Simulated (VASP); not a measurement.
A run of VASP 6.6.1 is set up as follows.

File INCAR:

```
SYSTEM = Na2ZrO2
ALGO = Normal ; EDIFF = 1E-7
ENCUT = 520 ; GGA = PE
ISIF = 2 ; ISMEAR = 0
LASPH = .True. ; LCHARG = .False.
LREAL = .False. ; LWAVE = .False.
NBANDS = 27 ; NELM = 80
PREC = Accurate ; SIGMA = 0.1
```

File KPOINTS:

```
k-points
0
Gamma
  6 6 6
  0 0 0
```

Contents of POSCAR:

```
Na2ZrO2
1.0
    2.5626197900      1.4795292300      3.7995471400
   -2.5626197900      1.4795292300      3.7995471400
    0.0000000000     -2.9590584500      3.7995471400
Na Zr O
2 1 2
Direct
    0.7793770700      0.7793770700      0.7793770700
    0.2206229300      0.2206229300      0.2206229300
    0.5000000000      0.5000000000      0.5000000000
    0.0638006000      0.0638006000      0.0638006000
    0.9361994000      0.9361994000      0.9361994000
```

Potentials or basis: VASP PAW PBE potentials, release 64 (Na_pv, Zr_sv, O).

Launch:

```bash
$ cat potpaw_PBE.64/Na_pv/POTCAR potpaw_PBE.64/Zr_sv/POTCAR potpaw_PBE.64/O/POTCAR > POTCAR
$ mpirun -np 1 vasp_std > vasp.out
```

Task: Estimate the pressure.

Result: 8.7 GPa.

Task: Predict the band gap on the k mesh.

Result: Zero (bands 19 and 20 overlap by 0.47 eV).

Task: Predict the largest force.

Result: 4.334 eV/Å.

Forces on the atoms (eV/Å):
```
Na   0.000  0.000 -4.334
Na   0.000  0.000  4.334
Zr   0.000  0.000  0.000
O    0.000  0.000 -3.396
O    0.000  0.000  3.396
```

Caveat: the stress differs along the axes, from 2 to 23 GPa; forces of over 1 eV/Å act on the atoms, so gaps and moduli don't describe the material at rest.

Time and hardware: the PBE single point behind this (5 atoms in its input) needed 30 s (wall time) on one MPI rank of Intel Xeon 6975P-C (Granite Rapids). The host was shared with other jobs, which can slow a run.
